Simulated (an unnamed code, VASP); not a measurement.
# BP: VASP beside the unnamed code

Contents of INCAR:

```
  PREC = Accurate
  ENCUT = 520
  EDIFF = 1E-7
  ISMEAR = -1
  SIGMA = 0.02
  LREAL = F
  LASPH = T
  NELM = 80
  ALGO = Normal
  ISIF = 2
  LWAVE = F
  LCHARG = F
  GGA = PE
  NBANDS = 11
```

Contents of KPOINTS:

```
Automatic mesh
0
Gamma
  10 10 10
```

The input POSCAR:

```
BP
1.0
   -0.0352077424      2.2784742399      2.2784742399
    2.2784742399     -0.0352077424      2.2784742399
    2.2784742399      2.2784742399     -0.0352077424
B P
1 1
Direct
   -0.0005382679     -0.0005382679     -0.0005382679
    0.2505382679      0.2505382679      0.2505382679
```

Input for the unnamed code:

```yaml
crystal:
  lattice:
    - [-0.0352077424, 2.2784742399, 2.2784742399]
    - [2.2784742399, -0.0352077424, 2.2784742399]
    - [2.2784742399, 2.2784742399, -0.0352077424]
  atoms:
    - { symbol: B, position: [-0.0005382679, -0.0005382679, -0.0005382679] }
    - { symbol: P, position: [0.2505382679, 0.2505382679, 0.2505382679] }
kpoints:
  mp_grid: { grid: [10, 10, 10] }
  band_path:
    path:
      - [0.0, 0.0, 0.0]
      - [-0.5, -0.5, 0.0]
      - [-0.375, -0.375, 0.25]
      - [-0.375, 0.0, 0.375]
      - [0.0, 0.0, 0.5]
      - [-0.5, -0.25, 0.25]
      - [0.001302, 0.416667, 0.416667]
    npoints: 1
hamiltonian:
  xc: pbe
scf:
  occupations: { method: fermi_dirac, width: 0.02 }
  n_extra_bands: 4
output:
  forces: true
  stress: true
  eigenvalues: true
```

Change from the starting cell: epitaxial_111 strain +2.0%.

Alike in both runs: task single point; functional PBE; k mesh 10 × 10 × 10; occupations fermi-dirac, width 0.02 eV; no spin polarisation.

|  | VASP | unnamed code |
| --- | --- | --- |
| version | VASP 6.6.1 | unnamed code |
| potentials or method | VASP PAW PBE potentials, release 64 (B, P) | plane waves, PAW |
| plane-wave cutoff (eV) | 520 | 420 |
| valence electrons in the cell | 8 | 8 |

|  | VASP | unnamed code | unnamed code less VASP |
| --- | --- | --- | --- |
| gap on the k mesh at the Fermi level (eV) | 1.17 | 1.17 | +0.005 |
| pressure (GPa) | -4.5 | -4.3 | +0.21 |
| traceless stress, the component that is largest in VASP (GPa) | 2.72 | 2.71 | -0.005 |
| rms of the force components (eV/Å) | 0.010 | 0.011 | +0.0008 |

Atom by atom the forces differ by 0.001 eV/Å (rms over components).

Time and hardware:

- unnamed code: 1.7 s of wall time on 2 threads of an AMD EPYC 7R13 (Zen 3), started by `dft run input.yaml --threads 2 --pin off --max-ram 29491MiB --backend cpu --events-out ev --progress --plain --runs-dir out`.

Each run was timed once on a host shared with other jobs, which can slow it. A time includes anything else that the run computed. The unnamed code was a development build. These times show the scale of the cost.
